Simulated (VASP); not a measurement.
Here is a VASP 6.6.1 calculation.

Contents of INCAR:

```
ALGO = Normal ; EDIFF = 1E-6
ENCUT = 600 ; GGA = PE
GGA_COMPAT = F ; ISIF = 2
ISMEAR = 0 ; LASPH = T
LCHARG = F ; LMAXMIX = 6
LREAL = F ; LWAVE = F
NBANDS = 22 ; NELM = 200
PREC = Accurate ; SIGMA = 0.15
```

The input KPOINTS:

```
k-points
0
Gamma
  4 4 3
```

Contents of POSCAR:

```
Tm2SiO
1.0
    5.4886739721      0.0000000000      0.0000000000
    0.0000000000      5.4886739721      0.0000000000
    0.0000000000      0.0000000000      3.6269962714
Tm Si O
2 1 1
Direct
    0.5000000000      0.0000000000      0.5000000000
    0.0000000000      0.5000000000      0.5000000000
    0.0000000000      0.0000000000      0.5000000000
    0.0000000000      0.0000000000      0.0000000000
```

Potentials or basis: VASP PAW PBE potentials, release 64 (Tm_3, Si, O), 4f in core.

The run is started by

```console
$ cat potpaw_PBE.64/Tm_3/POTCAR potpaw_PBE.64/Si/POTCAR potpaw_PBE.64/O/POTCAR > POTCAR
$ mpirun -np 1 vasp_std > vasp.out
```

Task: Predict the pressure.

Result: 0.2 GPa.

Task: Predict the band gap on the k mesh.

Result: Zero (bands 14 and 15 overlap by 0.84 eV).

Stress tensor (GPa, compression positive):
```
0.30 0.00 0.00
0.00 0.30 0.00
0.00 0.00 0.14
```

Caveat: the k points lie up to 0.58 Å⁻¹ apart, too coarse for converged energies and pressures of a metal; spin-orbit coupling is left out, which moves the levels of the heavy elements; the 4f electrons are frozen in the core, so they carry no moment and show no levels; the run has no spin polarisation. Spin polarisation is off, so any magnetic state and its effect on volume and gap are missing.

Run time: the PBE single point behind this (4 atoms in its input) took 37 s of wall time on one MPI rank of AMD EPYC 7R43 (Zen 3). The host was shared, so the time is rough.
